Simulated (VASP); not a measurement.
# GeN (P6_3mc) in VASP: single point with PBE

Aim: the single point of GeN with PBE.

All numbers are computed with VASP 6.6.1; they aren't measurements. Logs are shortened: lines on timing, memory, paths and dates and some standing lists are left out, and cuts for length are marked.

## 1. The cell of the first run

The structure is hexagonal, space group P6_3mc (No. 186). The conventional cell has a = 3.111 Å, b = 3.111 Å, c = 6.566 Å, α = 90.00°, β = 90.00°, γ = 120.00°. Ge (site symmetry 3m) has 4 N at 1.99 to 2.44 Å within 2.6 Å. Within 2.6 Å of N (site symmetry 3m) lie 4 Ge at 1.99 to 2.44 Å.

The cell was generated, and may not be a known phase.

## 2. Single point, PBE

INCAR

```
PREC     = Accurate       # precision mode
ENCUT    = 600            # plane-wave cutoff, eV
EDIFF    = 1E-6           # SCF threshold, eV
ISMEAR   = 0              # smearing method
SIGMA    = 0.2            # smearing width, eV
LREAL    = F              # projectors in reciprocal space
LASPH    = T              # aspherical terms in the spheres
NELM     = 120            # most SCF steps
ALGO     = Normal         # electronic algorithm
ISIF     = 2              # what is computed and relaxed
LWAVE    = F              # write WAVECAR
LCHARG   = F              # write CHGCAR
GGA      = PE             # functional
NBANDS   = 27             # bands
GGA_COMPAT= F
```

KPOINTS

```
Automatic mesh
0
Gamma
  7 7 4
```

POSCAR

```
GeN
1.0
    3.1111365955      0.0000000028      0.0000000000
   -1.5555683001      2.6943233250      0.0000000000
    0.0000000000      0.0000000000      6.5664635352
Ge N
2 2
Direct
    0.3333333333      0.6666666667      0.0068816070
    0.6666666667      0.3333333333      0.5068816070
    0.3333333333      0.6666666667      0.3781183830
    0.6666666667      0.3333333333      0.8781183830
```

Potentials or basis: VASP PAW PBE potentials, release 64 (Ge_d, N).

Run with:

```console
cat potpaw_PBE.64/Ge_d/POTCAR potpaw_PBE.64/N/POTCAR > POTCAR
mpirun -np 1 vasp_std > vasp.out
```

OUTCAR:

```text
PREC = Accurate
   ENCUT = 600
   EDIFF = 1E-6
   ISMEAR = 0
   LREAL = F
   LASPH = T
   NELM = 120
   ISIF = 2
   GGA = PE

 ion  position               nearest neighbor table
   1  0.333  0.667  0.007-   4 1.99   4 1.99   4 1.99
   2  0.667  0.333  0.507-   3 1.99   3 1.99   3 1.99
   3  0.333  0.667  0.378-   2 1.99   2 1.99   2 1.99
   4  0.667  0.333  0.878-   1 1.99   1 1.99   1 1.99

  LATTYP: Found a hexagonal cell.
 ALAT       =     3.1111365955
 C/A-ratio  =     2.1106317044

  Lattice vectors:

 A1 = (   3.1111365955,   0.0000000028,   0.0000000000)
 A2 = (  -1.5555683001,   2.6943233250,   0.0000000000)
 A3 = (   0.0000000000,   0.0000000000,   6.5664635352)

Analysis of symmetry for initial positions (statically):
=====================================================================
 Subroutine PRICEL returns:
 Original cell was already a primitive cell.

 Routine SETGRP: Setting up the symmetry group for a
 hexagonal supercell.

 Subroutine GETGRP returns: Found 12 space group operations
 (whereof  6 operations were pure point group operations)
 out of a pool of 24 trial point group operations.

The static configuration has the point symmetry C_3v.
 The point group associated with its full space group is C_6v.

Analysis of symmetry for dynamics (positions and initial velocities):
=====================================================================
 Subroutine PRICEL returns:
 Original cell was already a primitive cell.

 Routine SETGRP: Setting up the symmetry group for a
 hexagonal supercell.

 Subroutine GETGRP returns: Found 12 space group operations
 (whereof  6 operations were pure point group operations)
 out of a pool of 24 trial point group operations.

The dynamic configuration has the point symmetry C_3v.
 The point group associated with its full space group is C_6v.

 Subroutine INISYM returns: Found 12 space group operations
 (whereof  6 operations are pure point group operations),
 and found     1 'primitive' translations

----------------------------------------------------------------------------------------

                                     Primitive cell

  volume of cell :      55.0428

  direct lattice vectors                    reciprocal lattice vectors
     3.111136596  0.000000003  0.000000000     0.321425938  0.185575352  0.000000000
    -1.555568300  2.694323325  0.000000000    -0.000000000  0.371150704  0.000000000
     0.000000000  0.000000000  6.566463535     0.000000000  0.000000000  0.152288975

  length of vectors
     3.111136596  3.111136596  6.566463535     0.371150704  0.371150704  0.152288975

  position of ions in fractional coordinates (direct lattice)
     0.333333333  0.666666667  0.006881607
     0.666666667  0.333333333  0.506881607
     0.333333333  0.666666667  0.378118383
     0.666666667  0.333333333  0.878118383

  ion indices of the primitive-cell ions
   primitive index   ion index
                 1           1
                 2           2
                 3           3
                 4           4

----------------------------------------------------------------------------------------

 KPOINTS: Automatic mesh

Automatic generation of k-mesh.
 Grid dimensions read from file:
 generate k-points for:    7    7    4

 Generating k-lattice:

  Cartesian coordinates                     Fractional coordinates (reciprocal lattice)
     0.045917991  0.026510765  0.000000000     0.142857143  0.000000000  0.000000000
    -0.000000000  0.053021529  0.000000000     0.000000000  0.142857143  0.000000000
     0.000000000  0.000000000  0.038072244     0.000000000  0.000000000  0.250000000

  Length of vectors
     0.053021529  0.053021529  0.038072244

  Shift w.r.t. Gamma in fractional coordinates (k-lattice)
     0.000000000  0.000000000  0.000000000

 Subroutine IBZKPT returns following result:
 ===========================================

 Found     24 irreducible k-points:

 Following reciprocal coordinates:
            Coordinates               Weight
  0.000000  0.000000  0.000000      1.000000
  0.142857 -0.000000  0.000000      6.000000
  0.285714 -0.000000  0.000000      6.000000
  0.428571 -0.000000  0.000000      6.000000
  0.142857  0.142857  0.000000      6.000000
  0.285714  0.142857  0.000000     12.000000
[... 16 lines left out ...]
  0.428571  0.142857  0.500000      6.000000
  0.285714  0.285714  0.500000      6.000000
   k-points           NKPTS =     24   k-points in BZ     NKDIM =     24   number of bands    NBANDS=     27
   number of dos      NEDOS =    301   number of ions     NIONS =      4
   total plane-waves  NPLWV =  42336
   dimension x,y,z NGX =    28 NGY =   28 NGZ =   54
   dimension x,y,z NGXF=    56 NGYF=   56 NGZF=  108
   ions per type =               2   2
   NGX,Y,Z   is equivalent  to a cutoff of  14.96, 14.96, 13.67 a.u.
   NGXF,Y,Z  is equivalent  to a cutoff of  29.92, 29.92, 27.34 a.u.
 SYSTEM =  unknown system
   PREC   = accura    normal or accurate (medium, high low for compatibility)
   ISTART =      0    job   : 0-new  1-cont  2-samecut
   ICHARG =      2    charge: 1-file 2-atom 10-const
   ISPIN  =      1    spin polarized calculation?
   LNONCOLLINEAR =      F non collinear calculations
   LSORBIT =      F    spin-orbit coupling
   LASPH  =      T    aspherical Exc in radial PAW
   ENCUT  =  600.0 eV  44.10 Ry    6.64 a.u.   6.21  6.21 13.11*2*pi/ulx,y,z
   NELM   =    120;   NELMIN=  2; NELMDL= -5     # of ELM steps
   EDIFF  = 0.1E-05   stopping-criterion for ELM
   LREAL  =      F    real-space projection
   EDIFFG = 0.1E-04   stopping-criterion for IOM
   NSW    =      0    number of steps for IOM
   IBRION =     -1    ionic relax: 0-MD 1-quasi-New 2-CG
   NFREE  =      0    steps in history (QN), initial steepest desc. (CG)
   ISIF   =      2    stress and relaxation
   ISYM   =      2    0-nonsym 1-usesym 2-fastsym
   POTIM  = 0.5000    time-step for ionic-motion
   TEBEG  =    0.0;   TEEND  =   0.0 temperature during run
   PSTRESS=    0.0 pullay stress
   NELECT =      38.0000    total number of electrons
   NUPDOWN=      -1.0000    fix difference up-down
   EMIN   =  10.00;   EMAX   =-10.00  energy-range for DOS
   EFERMI =   0.00;   METHOD = LEGACY
   ISMEAR =     0;   SIGMA  =   0.20  broadening in eV -4-tet -1-fermi 0-gaus
   EFERMI_NEDOS =   21; number of points for ismear=-14 and -15
   IALGO  =     38    algorithm
   IMIX   =      4    mixing-type and parameters
     AMIX     =   0.40;   BMIX     =  1.00
     AMIX_MAG =   1.60;   BMIX_MAG =  1.00
  volume/ion in A,a.u.               =      13.76        92.86
  Fermi-wavevector in a.u.,A,eV,Ry     =   1.446891  2.734228 28.483723  2.093495
  Thomas-Fermi vector in A             =   2.564908
   LORBIT       =      0    0 simple, 1 ext, 2 COOP (PROOUT), +10 PAW based schemes
   GGA     = PE    functional components
   LHFCALC =     F    Hartree Fock is set to
   AEXX    =    0.0000 exact exchange contribution
   IVDW    =     0    specifies the selected vdW correction
   LEPSILON=     F    determine dielectric tensor
   LRPA    =     F    only Hartree local field effects (RPA)
 non-spin polarized calculation
 Gauss-broadening in eV      SIGMA  =   0.20
  energy-cutoff  :      600.00
  volume of cell :       55.04
 maximum number of plane-waves:      1856
 NGX is ok and might be reduce to    28

 number of electron      38.0000003 magnetization

 Free energy of the ion-electron system (eV)
  ---------------------------------------------------
  ext. energy  EPLUGINS =         0.00000000
  ---------------------------------------------------
  free energy    TOTEN  =       -23.85128739 eV

  energy without entropy =      -23.81933732  energy(sigma->0) =      -23.83531236

 E-fermi :   6.3717     XC(G=0): -10.9406

 val. band max:        6.3122293415   @ k =   0.2857   0.1429   0.5000
 cond. band min:       6.4705079776   @ k =   0.2857  -0.0000   0.5000
 fundamental gap:      0.1582786362
 Fermi energy:         6.3717314799

 k-point     1 :       0.0000    0.0000    0.0000
  band No.  band energies     occupation
      1     -18.9857      2.00000
      2     -18.9857      2.00000
      3     -18.9837      2.00000
      4     -18.9837      2.00000
      5     -18.9701      2.00000
      6     -18.9692      2.00000
[... 19 lines left out ...]
     26      13.4196      0.00000
     27      17.1930      0.00000

 k-point     2 :       0.1429   -0.0000    0.0000
  band No.  band energies     occupation
      1     -19.0035      2.00000
      2     -19.0003      2.00000
      3     -18.9732      2.00000
      4     -18.9708      2.00000
      5     -18.9549      2.00000
      6     -18.9505      2.00000
[... 19 lines left out ...]
     26      13.7713      0.00000
     27      15.7383      0.00000

 k-point     3 :       0.2857   -0.0000    0.0000
  band No.  band energies     occupation
      1     -19.0343      2.00000
      2     -19.0290      2.00000
      3     -18.9509      2.00000
      4     -18.9458      2.00000
      5     -18.9408      2.00000
      6     -18.9332      2.00000
[... 19 lines left out ...]
     26      14.4103      0.00000
     27      14.6720      0.00000

 k-point     4 :       0.4286   -0.0000    0.0000
  band No.  band energies     occupation
      1     -19.0576      2.00000
      2     -19.0522      2.00000
      3     -18.9497      2.00000
      4     -18.9429      2.00000
      5     -18.9415      2.00000
      6     -18.9343      2.00000
[... 19 lines left out ...]
     26      14.7613      0.00000
     27      15.7140      0.00000

 k-point     5 :       0.1429    0.1429    0.0000
  band No.  band energies     occupation
      1     -19.0206      2.00000
      2     -19.0164      2.00000
      3     -18.9624      2.00000
      4     -18.9603      2.00000
      5     -18.9333      2.00000
      6     -18.9332      2.00000
[... 19 lines left out ...]
     26      13.1955      0.00000
     27      15.8669      0.00000

 k-point     6 :       0.2857    0.1429    0.0000
  band No.  band energies     occupation
      1     -19.0411      2.00000
      2     -19.0366      2.00000
      3     -18.9517      2.00000
      4     -18.9456      2.00000
      5     -18.9377      2.00000
      6     -18.9325      2.00000
[... 444 lines left out ...]
      1     -19.0187      2.00000
      2     -19.0187      2.00000
      3     -18.9612      2.00000
      4     -18.9612      2.00000
      5     -18.9343      2.00000
      6     -18.9343      2.00000
[... 19 lines left out ...]
     26      13.4495      0.00000
     27      16.5412      0.00000

 k-point    22 :       0.2857    0.1429    0.5000
  band No.  band energies     occupation
      1     -19.0390      2.00000
      2     -19.0390      2.00000
      3     -18.9482      2.00000
      4     -18.9482      2.00000
      5     -18.9365      2.00000
      6     -18.9365      2.00000
[... 19 lines left out ...]
     26      13.5154      0.00000
     27      15.9202      0.00000

 k-point    23 :       0.4286    0.1429    0.5000
  band No.  band energies     occupation
      1     -19.0486      2.00000
      2     -19.0486      2.00000
      3     -18.9445      2.00000
      4     -18.9445      2.00000
      5     -18.9413      2.00000
      6     -18.9413      2.00000
[... 19 lines left out ...]
     26      13.5167      0.00000
     27      16.4455      0.00000

 k-point    24 :       0.2857    0.2857    0.5000
  band No.  band energies     occupation
      1     -19.0362      2.00000
      2     -19.0362      2.00000
      3     -18.9521      2.00000
      4     -18.9521      2.00000
      5     -18.9261      2.00000
      6     -18.9261      2.00000
[... 19 lines left out ...]
     26      14.0539      0.00000
     27      16.2003      0.00000

------------------------ aborting loop because EDIFF is reached ----------------------------------------

  FORCE on cell =-STRESS in cart. coord.  units (eV):
  Direction    XX          YY          ZZ          XY          YZ          ZX
  --------------------------------------------------------------------------------------
  -------------------------------------------------------------------------------------
  Total       -0.1218921     -0.1218921      0.1639497     -0.0000000      0.0000000      0.0000000
  in kB       -3.5480176     -3.5480176      4.7722235     -0.0000000      0.0000000      0.0000000
  external PRESSURE =      -0.7746039 kB  Pullay stress =       0.0000000 kB

 VOLUME and BASIS-vectors are now :
 -----------------------------------------------------------------------------
  energy-cutoff  :      600.00
  volume of cell :       55.04
      direct lattice vectors                 reciprocal lattice vectors
     3.111136596  0.000000003  0.000000000     0.321425938  0.185575352  0.000000000
    -1.555568300  2.694323325  0.000000000    -0.000000000  0.371150704  0.000000000
     0.000000000  0.000000000  6.566463535     0.000000000  0.000000000  0.152288975

 POSITION                                       TOTAL-FORCE (eV/Angst)
 -----------------------------------------------------------------------------------
     -0.00000      1.79622      0.04519        -0.000000     -0.000000      0.021265
      1.55557      0.89811      3.32842         0.000000      0.000000      0.021265
     -0.00000      1.79622      2.48290         0.000000     -0.000000     -0.021265
      1.55557      0.89811      5.76613         0.000000      0.000000     -0.021265
 -----------------------------------------------------------------------------------
    total drift:                                0.000000      0.000001      0.001122

  FREE ENERGIE OF THE ION-ELECTRON SYSTEM (eV)
  ---------------------------------------------------
  free  energy   TOTEN  =       -23.8512873857 eV

  energy  without entropy=      -23.8193373244  energy(sigma->0) =      -23.83531236
```

It took 44 s on 1 thread of Intel Xeon (Emerald Rapids), shared host; peak memory 0.2 GiB.

Results:

```yaml
Free_energy: -23.8513 eV
Pressure: -0.1 GPa
Largest_force: 0.021 eV/Å
Band_gap_on_the_k_mesh: zero (bands 19 and 20 overlap by 1.04 eV)
```

Forces in eV/Å, atoms in the order of the input:
```
Ge   0.000  0.000  0.021
Ge   0.000  0.000  0.021
N    0.000  0.000 -0.021
N    0.000  0.000 -0.021
```

Levels at points of the mesh, in eV from the Fermi level:
```tsv
k point	band 17	band 18	band 19	band 20	band 21	band 22
(0.00, 0.00, 0.00)	-3.07	-2.79	-2.79	0.69	3.53	3.65
(0.00, 0.00, 0.50)	-2.93	-2.93	-0.39	-0.39	3.30	3.30
```

The gap in the log of VASP goes by the Fermi energy; the results here count the filled bands.